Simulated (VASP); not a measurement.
# La (P6_3/mmc) in VASP: notebook, part 4 of 4

VASP 6.6.1.

## (5) Single point, LDA

This run uses another cell than the first one, of 22.88 Å³/atom.

Contents of INCAR:

```
PREC = Accurate
ENCUT = 520
EDIFF = 1E-7
ISMEAR = -1
SIGMA = 0.08
LREAL = False
LASPH = True
NELM = 100
ALGO = Normal
ISIF = 2
LWAVE = False
LCHARG = False
GGA = CA
NBANDS = 18
```

Contents of KPOINTS:

```
regular mesh
0
Gamma
  12 12 7
```

Contents of POSCAR:

```
La
1.0
    3.1424276068      0.0000000000      0.0000000000
   -1.5712138034      2.7214221371      0.0000000000
    0.0000000000      0.0000000000      5.3503136085
La
2
Direct
    0.3333333333      0.6666666667      0.2500000000
    0.6666666667      0.3333333333      0.7500000000
```

Potentials or basis: VASP PAW LDA potentials, release 64 (La).

Run with:

```
cat potpaw_LDA.64/La/POTCAR > POTCAR
mpirun -np 1 vasp_std > vasp.out
```

OUTCAR:

```text
PREC = Accurate
   ENCUT = 520
   EDIFF = 1E-7
   ISMEAR = -1
   LREAL = False
   LASPH = True
   NELM = 100
   ISIF = 2
   GGA = CA

 ion  position               nearest neighbor table
   1  0.333  0.667  0.250-   2 3.23   2 3.23   2 3.23   2 3.23   2 3.23   2 3.23
   2  0.667  0.333  0.750-   1 3.23   1 3.23   1 3.23   1 3.23   1 3.23   1 3.23

  LATTYP: Found a hexagonal cell.
 ALAT       =     3.1424276068
 C/A-ratio  =     1.7026052078

  Lattice vectors:

 A1 = (   3.1424276068,   0.0000000000,   0.0000000000)
 A2 = (  -1.5712138034,   2.7214221371,   0.0000000000)
 A3 = (   0.0000000000,   0.0000000000,   5.3503136085)

Analysis of symmetry for initial positions (statically):
=====================================================================
 Subroutine PRICEL returns:
 Original cell was already a primitive cell.

 Routine SETGRP: Setting up the symmetry group for a
 hexagonal supercell.

 Subroutine GETGRP returns: Found 24 space group operations
 (whereof 12 operations were pure point group operations)
 out of a pool of 24 trial point group operations.

The static configuration has the point symmetry D_3d.
 The point group associated with its full space group is D_6h.

Analysis of symmetry for dynamics (positions and initial velocities):
=====================================================================
 Subroutine PRICEL returns:
 Original cell was already a primitive cell.

 Routine SETGRP: Setting up the symmetry group for a
 hexagonal supercell.

 Subroutine GETGRP returns: Found 24 space group operations
 (whereof 12 operations were pure point group operations)
 out of a pool of 24 trial point group operations.

The dynamic configuration has the point symmetry D_3d.
 The point group associated with its full space group is D_6h.

 Subroutine INISYM returns: Found 24 space group operations
 (whereof 12 operations are pure point group operations),
 and found     1 'primitive' translations

----------------------------------------------------------------------------------------

                                     Primitive cell

  volume of cell :      45.7552

  direct lattice vectors                    reciprocal lattice vectors
     3.142427607  0.000000000  0.000000000     0.318225310  0.183727469  0.000000000
    -1.571213803  2.721422137  0.000000000     0.000000000  0.367454937  0.000000000
     0.000000000  0.000000000  5.350313608     0.000000000  0.000000000  0.186904932

  length of vectors
     3.142427607  3.142427607  5.350313608     0.367454937  0.367454937  0.186904932

  position of ions in fractional coordinates (direct lattice)
     0.333333333  0.666666667  0.250000000
     0.666666667  0.333333333  0.750000000

  ion indices of the primitive-cell ions
   primitive index   ion index
                 1           1
                 2           2

----------------------------------------------------------------------------------------

 KPOINTS: regular mesh

Automatic generation of k-mesh.
 Grid dimensions read from file:
 generate k-points for:   12   12    7

 Generating k-lattice:

  Cartesian coordinates                     Fractional coordinates (reciprocal lattice)
     0.026518776  0.015310622  0.000000000     0.083333333  0.000000000  0.000000000
     0.000000000  0.030621245  0.000000000     0.000000000  0.083333333  0.000000000
     0.000000000  0.000000000  0.026700705     0.000000000  0.000000000  0.142857143

  Length of vectors
     0.030621245  0.030621245  0.026700705

  Shift w.r.t. Gamma in fractional coordinates (k-lattice)
     0.000000000  0.000000000  0.000000000

 Subroutine IBZKPT returns following result:
 ===========================================

 Found     76 irreducible k-points:

 Following reciprocal coordinates:
            Coordinates               Weight
  0.000000  0.000000  0.000000      1.000000
  0.083333  0.000000  0.000000      6.000000
  0.166667  0.000000  0.000000      6.000000
  0.250000  0.000000  0.000000      6.000000
  0.333333  0.000000  0.000000      6.000000
  0.416667  0.000000  0.000000      6.000000
[... 16 lines left out ...]
  0.250000  0.000000  0.142857     12.000000
  0.333333  0.000000  0.142857     12.000000
 [... further k-points ...]
   k-points           NKPTS =     76   k-points in BZ     NKDIM =     76   number of bands    NBANDS=     18
   number of dos      NEDOS =    301   number of ions     NIONS =      2
   total plane-waves  NPLWV =  23040
   dimension x,y,z NGX =    24 NGY =   24 NGZ =   40
   dimension x,y,z NGXF=    48 NGYF=   48 NGZF=   80
   ions per type =               2
   NGX,Y,Z   is equivalent  to a cutoff of  12.70, 12.70, 12.43 a.u.
   NGXF,Y,Z  is equivalent  to a cutoff of  25.39, 25.39, 24.86 a.u.
 SYSTEM =  unknown system
   PREC   = accura    normal or accurate (medium, high low for compatibility)
   ISTART =      0    job   : 0-new  1-cont  2-samecut
   ICHARG =      2    charge: 1-file 2-atom 10-const
   ISPIN  =      1    spin polarized calculation?
   LNONCOLLINEAR =      F non collinear calculations
   LSORBIT =      F    spin-orbit coupling
   LASPH  =      T    aspherical Exc in radial PAW
   ENCUT  =  520.0 eV  38.22 Ry    6.18 a.u.   5.84  5.84  9.95*2*pi/ulx,y,z
   NELM   =    100;   NELMIN=  2; NELMDL= -5     # of ELM steps
   EDIFF  = 0.1E-06   stopping-criterion for ELM
   LREAL  =      F    real-space projection
   EDIFFG = 0.1E-05   stopping-criterion for IOM
   NSW    =      0    number of steps for IOM
   IBRION =     -1    ionic relax: 0-MD 1-quasi-New 2-CG
   NFREE  =      0    steps in history (QN), initial steepest desc. (CG)
   ISIF   =      2    stress and relaxation
   ISYM   =      2    0-nonsym 1-usesym 2-fastsym
   POTIM  = 0.5000    time-step for ionic-motion
   TEBEG  =    0.0;   TEEND  =   0.0 temperature during run
   PSTRESS=    0.0 pullay stress
   NELECT =      22.0000    total number of electrons
   NUPDOWN=      -1.0000    fix difference up-down
   EMIN   =  10.00;   EMAX   =-10.00  energy-range for DOS
   EFERMI =   0.00;   METHOD = LEGACY
   ISMEAR =    -1;   SIGMA  =   0.08  broadening in eV -4-tet -1-fermi 0-gaus
   EFERMI_NEDOS =   21; number of points for ismear=-14 and -15
   IALGO  =     38    algorithm
   IMIX   =      4    mixing-type and parameters
     AMIX     =   0.40;   BMIX     =  1.00
     AMIX_MAG =   1.60;   BMIX_MAG =  1.00
  volume/ion in A,a.u.               =      22.88       154.39
  Fermi-wavevector in a.u.,A,eV,Ry     =   1.282534  2.423638 22.380137  1.644894
  Thomas-Fermi vector in A             =   2.414840
   LORBIT       =      0    0 simple, 1 ext, 2 COOP (PROOUT), +10 PAW based schemes
   GGA     = CA    functional components
   LHFCALC =     F    Hartree Fock is set to
   AEXX    =    0.0000 exact exchange contribution
   IVDW    =     0    specifies the selected vdW correction
   LEPSILON=     F    determine dielectric tensor
   LRPA    =     F    only Hartree local field effects (RPA)
 non-spin polarized calculation
  energy-cutoff  :      520.00
  volume of cell :       45.76
 maximum number of plane-waves:      1249
 NGX is ok and might be reduce to    24
   NGX = 11   NGY = 11   NGZ = 19

 number of electron      21.9999997 magnetization

 Free energy of the ion-electron system (eV)
  ---------------------------------------------------
  ext. energy  EPLUGINS =         0.00000000
  ---------------------------------------------------
  free energy    TOTEN  =       -10.34916650 eV

  energy without entropy =      -10.29633798  energy(sigma->0) =      -10.32275224

 E-fermi :  13.5136     XC(G=0): -11.9001

 val. band max:       13.5041111363   @ k =   0.0833   0.0833   0.4286
 cond. band min:      13.5151174322   @ k =   0.2500   0.2500   0.1429
 fundamental gap:      0.0110062959
 Fermi energy:        13.5135616545

 k-point     1 :       0.0000    0.0000    0.0000
  band No.  band energies     occupation
      1     -19.4832      2.00000
      2     -18.5189      2.00000
      3      -5.0717      2.00000
      4      -0.7508      2.00000
      5      -0.7508      2.00000
      6      -0.5570      2.00000
[... 10 lines left out ...]
     17      15.7617      0.00000
     18      15.8148      0.00000
[... 463 lines left out ...]
 k-point    24 :       0.3333    0.0000    0.1429
  band No.  band energies     occupation
      1     -18.6639      2.00000
      2     -18.1145      2.00000
      3      -4.2466      2.00000
      4      -3.5879      2.00000
      5      -3.3371      2.00000
      6      -1.6673      2.00000
[... 10 lines left out ...]
     17      15.9272      0.00000
     18      16.2291      0.00000

 [... further k-points ...]

------------------------ aborting loop because EDIFF is reached ----------------------------------------

  FORCE on cell =-STRESS in cart. coord.  units (eV):
  Direction    XX          YY          ZZ          XY          YZ          ZX
  --------------------------------------------------------------------------------------
  -------------------------------------------------------------------------------------
  Total        4.7479828      4.7479828      4.7643035      0.0000000     -0.0000000      0.0000000
  in kB      166.2567497    166.2567497    166.8282399      0.0000000     -0.0000000      0.0000000
  external PRESSURE =     166.4472465 kB  Pullay stress =       0.0000000 kB

 VOLUME and BASIS-vectors are now :
 -----------------------------------------------------------------------------
  energy-cutoff  :      520.00
  volume of cell :       45.76
      direct lattice vectors                 reciprocal lattice vectors
     3.142427607  0.000000000  0.000000000     0.318225310  0.183727469  0.000000000
    -1.571213803  2.721422137  0.000000000     0.000000000  0.367454937  0.000000000
     0.000000000  0.000000000  5.350313608     0.000000000  0.000000000  0.186904932

 POSITION                                       TOTAL-FORCE (eV/Angst)
 -----------------------------------------------------------------------------------
     -0.00000      1.81428      1.33758        -0.000000      0.000000      0.000000
      1.57121      0.90714      4.01274         0.000000      0.000000      0.000000
 -----------------------------------------------------------------------------------
    total drift:                               -0.000000      0.000000     -0.000000

  FREE ENERGIE OF THE ION-ELECTRON SYSTEM (eV)
  ---------------------------------------------------
  free  energy   TOTEN  =       -10.3491664989 eV

  energy  without entropy=      -10.2963379848  energy(sigma->0) =      -10.32275224
```

OSZICAR:

```text
N       E                     dE             d eps       ncg     rms          rms(c)
DAV:   1     0.225321931237E+03    0.22532E+03   -0.79548E+03  2824   0.188E+03
DAV:   2     0.219180580772E+02   -0.20340E+03   -0.20001E+03  3864   0.331E+02
DAV:   3    -0.759388626670E+01   -0.29512E+02   -0.28621E+02  4628   0.138E+02
DAV:   4    -0.104301614526E+02   -0.28363E+01   -0.27641E+01  5430   0.342E+01
DAV:   5    -0.106329350988E+02   -0.20277E+00   -0.20130E+00  4632   0.897E+00    0.740E+00
DAV:   6    -0.104494674059E+02    0.18347E+00   -0.39399E-01  5456   0.486E+00    0.396E+00
DAV:   7    -0.103518610411E+02    0.97606E-01   -0.86059E-02  5136   0.178E+00    0.739E-01
DAV:   8    -0.103489565018E+02    0.29045E-02   -0.11859E-02  5048   0.818E-01    0.151E-01
DAV:   9    -0.103491833829E+02   -0.22688E-03   -0.14126E-03  5112   0.323E-01    0.667E-02
DAV:  10    -0.103491693471E+02    0.14036E-04   -0.83503E-05  5152   0.730E-02    0.166E-02
DAV:  11    -0.103491668674E+02    0.24796E-05   -0.70859E-06  5104   0.220E-02    0.808E-03
DAV:  12    -0.103491664420E+02    0.42546E-06   -0.11092E-06  4624   0.118E-02    0.101E-03
DAV:  13    -0.103491664989E+02   -0.56914E-07   -0.94695E-08  3544   0.384E-03
   1 F= -.10349166E+02 E0= -.10322752E+02  d E =-.528285E-01
```

It took 49 s on 1 thread of Intel Xeon Platinum 8488C (Sapphire Rapids), shared host; peak memory 0.19 GiB.

What came out:

| Item | Value |
| --- | --- |
| Free energy | -10.3492 eV |
| Pressure | 16.6 GPa |
| Band gap on the k mesh | zero (bands 11 and 12 overlap by 2.42 eV) |

Caveat: the cell stands under pressure; spin-orbit coupling is left out, which moves the levels of the heavy elements.
